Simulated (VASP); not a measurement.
# WS2 (P6_3/mmc) in VASP: notebook

WS2 is run at these levels: r2SCAN, PBE+D3(BJ); tasks: single point, relaxation of cell and atoms.

All numbers are computed with VASP 6.6.1; they aren't measurements. Logs are shortened: lines on timing, memory, paths and dates and some standing lists are left out, and cuts for length are marked.

### 1 The cell of the first run

Symmetry: P6_3/mmc, No. 194, hexagonal system. Conventional cell: a = 3.154 Å, b = 3.154 Å, c = 12.141 Å, α = 90.00°, β = 90.00°, γ = 120.00°. Within 3.2 Å of W (site symmetry -6m2) lie 6 S at 2.41 Å and 6 W at 3.15 Å. S (site symmetry 3m) has 3 W at 2.41 Å and 7 S at 3.15 Å within 3.2 Å.

### 2 Single point, r2SCAN

File POSCAR:

```
WS2
1.0
    3.1540974956      0.0000000029      0.0000000000
   -1.5770487503      2.7315285558      0.0000000000
    0.0000000000      0.0000000000     12.1405496618
W S
2 4
Direct
    0.3333333333      0.6666666667      0.2500000000
    0.6666666667      0.3333333333      0.7500000000
    0.3333333333      0.6666666667      0.6202943474
    0.6666666667      0.3333333333      0.1202943474
    0.3333333333      0.6666666667      0.8797056526
    0.6666666667      0.3333333333      0.3797056526
```

File INCAR.step1:

```
PREC = Accurate
ENCUT = 520
ISMEAR = 0
SIGMA = 0.02
LREAL = F
LASPH = T
NELM = 60
NBANDS = 35
GGA = PE
ALGO = Normal
EDIFF = 1E-4
LWAVE = T
LCHARG = F
```

File INCAR.step2:

```
PREC = Accurate
ENCUT = 520
EDIFF = 1E-6
ISMEAR = 0
SIGMA = 0.02
LREAL = F
LASPH = T
NELM = 60
ALGO = Normal
ISIF = 2
LWAVE = F
LCHARG = F
METAGGA = R2SCAN
LMIXTAU = T
NBANDS = 35
ISTART = 1
```

File KPOINTS:

```
Automatic mesh
0
Gamma
  12 12 4
```

Potentials or basis: VASP PAW PBE potentials, release 64 (W_sv, S).

Started as:

```bash
cat potpaw_PBE.64/W_sv/POTCAR potpaw_PBE.64/S/POTCAR > POTCAR
cp INCAR.step1 INCAR
mpirun -np 1 vasp_std > vasp.out
cp INCAR.step2 INCAR
mpirun -np 1 vasp_std > vasp.out
```

OUTCAR:

```text
PREC = Accurate
   ENCUT = 520
   EDIFF = 1E-6
   ISMEAR = 0
   LREAL = F
   LASPH = T
   NELM = 60
   ISIF = 2
   METAGGA = R2SCAN
   ISTART = 1

 ion  position               nearest neighbor table
   1  0.333  0.667  0.250-   4 2.41   6 2.41   4 2.41   6 2.41   4 2.41   6 2.41
   2  0.667  0.333  0.750-   3 2.41   5 2.41   3 2.41   5 2.41   3 2.41   5 2.41
   3  0.333  0.667  0.620-   2 2.41   2 2.41   2 2.41
   4  0.667  0.333  0.120-   1 2.41   1 2.41   1 2.41
   5  0.333  0.667  0.880-   2 2.41   2 2.41   2 2.41
   6  0.667  0.333  0.380-   1 2.41   1 2.41   1 2.41

  LATTYP: Found a hexagonal cell.
 ALAT       =     3.1540974956
 C/A-ratio  =     3.8491358237

  Lattice vectors:

 A1 = (   3.1540974956,   0.0000000029,   0.0000000000)
 A2 = (  -1.5770487503,   2.7315285558,   0.0000000000)
 A3 = (   0.0000000000,   0.0000000000,  12.1405496618)

Analysis of symmetry for initial positions (statically):
=====================================================================
 Subroutine PRICEL returns:
 Original cell was already a primitive cell.

 Routine SETGRP: Setting up the symmetry group for a
 hexagonal supercell.

 Subroutine GETGRP returns: Found 24 space group operations
 (whereof 12 operations were pure point group operations)
 out of a pool of 24 trial point group operations.

The static configuration has the point symmetry D_3d.
 The point group associated with its full space group is D_6h.

Analysis of symmetry for dynamics (positions and initial velocities):
=====================================================================
 Subroutine PRICEL returns:
 Original cell was already a primitive cell.

 Routine SETGRP: Setting up the symmetry group for a
 hexagonal supercell.

 Subroutine GETGRP returns: Found 24 space group operations
 (whereof 12 operations were pure point group operations)
 out of a pool of 24 trial point group operations.

The dynamic configuration has the point symmetry D_3d.
 The point group associated with its full space group is D_6h.

 Subroutine INISYM returns: Found 24 space group operations
 (whereof 12 operations are pure point group operations),
 and found     1 'primitive' translations

----------------------------------------------------------------------------------------

                                     Primitive cell

  volume of cell :     104.5970

  direct lattice vectors                    reciprocal lattice vectors
     3.154097496  0.000000003  0.000000000     0.317047904  0.183047693  0.000000000
    -1.577048750  2.731528556  0.000000000    -0.000000000  0.366095385  0.000000000
     0.000000000  0.000000000 12.140549662     0.000000000  0.000000000  0.082368594

  length of vectors
     3.154097496  3.154097496 12.140549662     0.366095385  0.366095385  0.082368594

  position of ions in fractional coordinates (direct lattice)
     0.333333333  0.666666667  0.250000000
     0.666666667  0.333333333  0.750000000
     0.333333333  0.666666667  0.620294347
     0.666666667  0.333333333  0.120294347
     0.333333333  0.666666667  0.879705653
     0.666666667  0.333333333  0.379705653

  ion indices of the primitive-cell ions
   primitive index   ion index
                 1           1
                 2           2
                 3           3
                 4           4
                 5           5
                 6           6

----------------------------------------------------------------------------------------

 KPOINTS: Automatic mesh

Automatic generation of k-mesh.
 Grid dimensions read from file:
 generate k-points for:   12   12    4

 Generating k-lattice:

  Cartesian coordinates                     Fractional coordinates (reciprocal lattice)
     0.026420659  0.015253974  0.000000000     0.083333333 -0.000000000  0.000000000
    -0.000000000  0.030507949  0.000000000     0.000000000  0.083333333  0.000000000
     0.000000000  0.000000000  0.020592148     0.000000000  0.000000000  0.250000000

  Length of vectors
     0.030507949  0.030507949  0.020592148

  Shift w.r.t. Gamma in fractional coordinates (k-lattice)
     0.000000000  0.000000000  0.000000000

 Subroutine IBZKPT returns following result:
 ===========================================

 Found     57 irreducible k-points:

 Following reciprocal coordinates:
            Coordinates               Weight
  0.000000  0.000000  0.000000      1.000000
  0.083333  0.000000  0.000000      6.000000
  0.166667  0.000000  0.000000      6.000000
  0.250000  0.000000  0.000000      6.000000
  0.333333 -0.000000  0.000000      6.000000
  0.416667 -0.000000  0.000000      6.000000
[... 16 lines left out ...]
  0.250000  0.000000  0.250000     12.000000
  0.333333 -0.000000  0.250000     12.000000
 [... further k-points ...]
   k-points           NKPTS =     57   k-points in BZ     NKDIM =     57   number of bands    NBANDS=     35
   number of dos      NEDOS =    301   number of ions     NIONS =      6
   total plane-waves  NPLWV =  51840
   dimension x,y,z NGX =    24 NGY =   24 NGZ =   90
   dimension x,y,z NGXF=    48 NGYF=   48 NGZF=  180
   ions per type =               2   4
   NGX,Y,Z   is equivalent  to a cutoff of  12.65, 12.65, 12.32 a.u.
   NGXF,Y,Z  is equivalent  to a cutoff of  25.30, 25.30, 24.65 a.u.
 SYSTEM =  unknown system
   PREC   = accura    normal or accurate (medium, high low for compatibility)
   ISTART =      1    job   : 0-new  1-cont  2-samecut
   ICHARG =      0    charge: 1-file 2-atom 10-const
   ISPIN  =      1    spin polarized calculation?
   LNONCOLLINEAR =      F non collinear calculations
   LSORBIT =      F    spin-orbit coupling
   LASPH  =      T    aspherical Exc in radial PAW
   ENCUT  =  520.0 eV  38.22 Ry    6.18 a.u.   5.86  5.86 22.57*2*pi/ulx,y,z
   NELM   =     60;   NELMIN=  2; NELMDL=  0     # of ELM steps
   EDIFF  = 0.1E-05   stopping-criterion for ELM
   LREAL  =      F    real-space projection
   EDIFFG = 0.1E-04   stopping-criterion for IOM
   NSW    =      0    number of steps for IOM
   IBRION =     -1    ionic relax: 0-MD 1-quasi-New 2-CG
   NFREE  =      0    steps in history (QN), initial steepest desc. (CG)
   ISIF   =      2    stress and relaxation
   ISYM   =      2    0-nonsym 1-usesym 2-fastsym
   POTIM  = 0.5000    time-step for ionic-motion
   TEBEG  =    0.0;   TEEND  =   0.0 temperature during run
   PSTRESS=    0.0 pullay stress
   NELECT =      52.0000    total number of electrons
   NUPDOWN=      -1.0000    fix difference up-down
   EMIN   =  10.00;   EMAX   =-10.00  energy-range for DOS
   EFERMI =   0.00;   METHOD = LEGACY
   ISMEAR =     0;   SIGMA  =   0.02  broadening in eV -4-tet -1-fermi 0-gaus
   EFERMI_NEDOS =   21; number of points for ismear=-14 and -15
   IALGO  =     38    algorithm
   IMIX   =      4    mixing-type and parameters
     AMIX     =   0.40;   BMIX     =  1.00
     AMIX_MAG =   1.60;   BMIX_MAG =  1.00
  volume/ion in A,a.u.               =      17.43       117.64
  Fermi-wavevector in a.u.,A,eV,Ry     =   1.296889  2.450765 22.883933  1.681922
  Thomas-Fermi vector in A             =   2.428317
   LORBIT       =      0    0 simple, 1 ext, 2 COOP (PROOUT), +10 PAW based schemes
   METAGGA = R2SCAN    functional components
   LHFCALC =     F    Hartree Fock is set to
   AEXX    =    0.0000 exact exchange contribution
   IVDW    =     0    specifies the selected vdW correction
   LEPSILON=     F    determine dielectric tensor
   LRPA    =     F    only Hartree local field effects (RPA)
 non-spin polarized calculation
 Gauss-broadening in eV      SIGMA  =   0.02
  energy-cutoff  :      520.00
  volume of cell :      104.60
 maximum number of plane-waves:      2841
 NGX is ok and might be reduce to    24
   NGX = 11   NGY = 11   NGZ = 45

 number of electron      51.9999998 magnetization

 Free energy of the ion-electron system (eV)
  ---------------------------------------------------
  ext. energy  EPLUGINS =         0.00000000
  ---------------------------------------------------
  free energy    TOTEN  =      -140.06858735 eV

  energy without entropy =     -140.06858735  energy(sigma->0) =     -140.06858735

 E-fermi :   7.7614     XC(G=0): -11.8045

 val. band max:        7.6137697635   @ k =   0.0000   0.0000   0.0000
 cond. band min:       8.6237528092   @ k =   0.1667   0.1667   0.0000
 fundamental gap:      1.0099830457
 Fermi energy:         7.7614318969

 k-point     1 :       0.0000    0.0000    0.0000
  band No.  band energies     occupation
      1     -69.0242      2.00000
      2     -69.0241      2.00000
      3     -32.6315      2.00000
      4     -32.6314      2.00000
      5     -32.4444      2.00000
      6     -32.4444      2.00000
[... 27 lines left out ...]
     34      10.2482      0.00000
     35      12.8904      0.00000

 k-point     2 :       0.0833    0.0000    0.0000
  band No.  band energies     occupation
      1     -69.0227      2.00000
      2     -69.0227      2.00000
      3     -32.6266      2.00000
      4     -32.6265      2.00000
      5     -32.4712      2.00000
      6     -32.4712      2.00000
[... 27 lines left out ...]
     34      10.2841      0.00000
     35      13.4396      0.00000

 k-point     3 :       0.1667    0.0000    0.0000
  band No.  band energies     occupation
      1     -69.0187      2.00000
      2     -69.0187      2.00000
      3     -32.6131      2.00000
      4     -32.6130      2.00000
      5     -32.5438      2.00000
      6     -32.5438      2.00000
[... 27 lines left out ...]
     34      10.8416      0.00000
     35      14.5454      0.00000
[... 723 lines left out ...]
 k-point    23 :       0.2500    0.0000    0.2500
  band No.  band energies     occupation
      1     -69.0133      2.00000
      2     -69.0133      2.00000
      3     -32.6415      2.00000
      4     -32.6415      2.00000
      5     -32.5946      2.00000
      6     -32.5946      2.00000
[... 27 lines left out ...]
     34      11.3901      0.00000
     35      14.7535      0.00000

 k-point    24 :       0.3333   -0.0000    0.2500
  band No.  band energies     occupation
      1     -69.0079      2.00000
      2     -69.0079      2.00000
      3     -32.7377      2.00000
      4     -32.7377      2.00000
      5     -32.5761      2.00000
      6     -32.5760      2.00000
[... 27 lines left out ...]
     34      11.8049      0.00000
     35      13.7659      0.00000

 [... further k-points ...]

------------------------ aborting loop because EDIFF is reached ----------------------------------------

  FORCE on cell =-STRESS in cart. coord.  units (eV):
  Direction    XX          YY          ZZ          XY          YZ          ZX
  --------------------------------------------------------------------------------------
  -------------------------------------------------------------------------------------
  Total        1.9140909      1.9140909      0.8746515      0.0000000     -0.0000000      0.0000000
  in kB       29.3193230     29.3193230     13.3975815      0.0000000     -0.0000000      0.0000000
  external PRESSURE =      24.0120759 kB  Pullay stress =       0.0000000 kB

 VOLUME and BASIS-vectors are now :
 -----------------------------------------------------------------------------
  energy-cutoff  :      520.00
  volume of cell :      104.60
      direct lattice vectors                 reciprocal lattice vectors
     3.154097496  0.000000003  0.000000000     0.317047904  0.183047693  0.000000000
    -1.577048750  2.731528556  0.000000000    -0.000000000  0.366095385  0.000000000
     0.000000000  0.000000000 12.140549662     0.000000000  0.000000000  0.082368594

 POSITION                                       TOTAL-FORCE (eV/Angst)
 -----------------------------------------------------------------------------------
     -0.00000      1.82102      3.03514        -0.000000      0.000000      0.000000
      1.57705      0.91051      9.10541         0.000000     -0.000000      0.000000
     -0.00000      1.82102      7.53071        -0.000000      0.000000      0.263142
      1.57705      0.91051      1.46044         0.000000     -0.000000      0.263142
     -0.00000      1.82102     10.68011        -0.000000     -0.000000     -0.263142
      1.57705      0.91051      4.60984        -0.000000     -0.000000     -0.263142
 -----------------------------------------------------------------------------------
    total drift:                               -0.000000      0.000000     -0.000000

  FREE ENERGIE OF THE ION-ELECTRON SYSTEM (eV)
  ---------------------------------------------------
  free  energy   TOTEN  =      -140.0685873508 eV

  energy  without entropy=     -140.0685873508  energy(sigma->0) =     -140.06858735
```

Wall time 6.4 min (1 thread of Intel Xeon 6975P-C (Granite Rapids), shared host); peak memory 0.33 GiB.

What came out:

```yaml
Free_energy: -140.0686 eV
Pressure: 2.4 GPa
Largest_force: 0.263 eV/Å
Band_gap_on_the_k_mesh: 1.01 eV, indirect (least direct gap 1.96 eV)
```

Forces in eV/Å, atoms in the order of the input:
```
W    0.000  0.000  0.000
W    0.000  0.000  0.000
S    0.000  0.000  0.263
S    0.000  0.000  0.263
S    0.000  0.000 -0.263
S    0.000  0.000 -0.263
```

Stress tensor (GPa, compression positive):
```
2.93 0.00 0.00
0.00 2.93 0.00
0.00 0.00 1.34
```

Caveat: the PAW data sets were made with another functional, which shifts forces and pressure a little; spin-orbit coupling is left out, which moves the levels of the heavy elements. r2SCAN opens gaps a little over a GGA but as a rule still falls short of measured ones.

### 3 Single point, PBE+D3(BJ)

File INCAR:

```
PREC = Accurate
ENCUT = 520
EDIFF = 1E-7
ISMEAR = 0
SIGMA = 0.02
LREAL = False
LASPH = True
NELM = 100
ALGO = Normal
ISIF = 2
LWAVE = False
LCHARG = True
GGA = PE
IVDW = 12
LELF = True
LVHAR = True
NBANDS = 35
```

File KPOINTS:

```
regular mesh
0
Gamma
  12 12 4
```

File POSCAR:

```
WS2
1.0
    3.1540974993      0.0000000029      0.0000000000
   -1.5770487521      2.7315285590      0.0000000000
    0.0000000000      0.0000000000     12.1405495879
W S
2 4
Direct
    0.3333333333      0.6666666667      0.2500000000
    0.6666666667      0.3333333333      0.7500000000
    0.3333333333      0.6666666667      0.6202943466
    0.6666666667      0.3333333333      0.1202943466
    0.3333333333      0.6666666667      0.8797056534
    0.6666666667      0.3333333333      0.3797056534
```

Potentials or basis: VASP PAW PBE potentials, release 64 (W_sv, S).

Started as:

```bash
cat potpaw_PBE.64/W_sv/POTCAR potpaw_PBE.64/S/POTCAR > POTCAR
mpirun -np 1 vasp_std > vasp.out
```

Wall time 2.1 min (1 thread of AMD EPYC 9R45 (Zen 5), shared host); peak memory 0.3 GiB.

Results (log left out):

| Property | Result |
| --- | --- |
| Free energy | -49.8000 eV |
| Pressure | 0.0 GPa |
| Largest force | 0.003 eV/Å |
| Band gap on the k mesh | 0.91 eV, indirect (least direct gap 1.83 eV) |
| Dispersion energy per atom | -0.435 eV |

Forces in eV/Å, atoms in the order of the input:
```
W    0.000  0.000  0.000
W    0.000  0.000  0.000
S    0.000  0.000 -0.003
S    0.000  0.000 -0.003
S    0.000  0.000  0.003
S    0.000  0.000  0.003
```

Levels at points of the mesh, in eV from the valence-band top:
```tsv
k point	band 24	band 25	band 26	band 27	band 28	band 29
(0.00, 0.00, 0.00)	-1.42	-1.28	0.00	2.26	2.26	2.28
(0.50, 0.00, 0.00)	-1.78	-1.78	-1.56	2.29	2.34	2.55
(0.00, 0.00, 0.50)	-2.24	-0.31	-0.31	2.25	2.25	2.25
(0.50, 0.00, 0.50)	-1.90	-1.65	-1.65	2.31	2.31	2.74
```

Caveat: spin-orbit coupling is left out, which moves the levels of the heavy elements.

(Continued in part 2 of 2.)
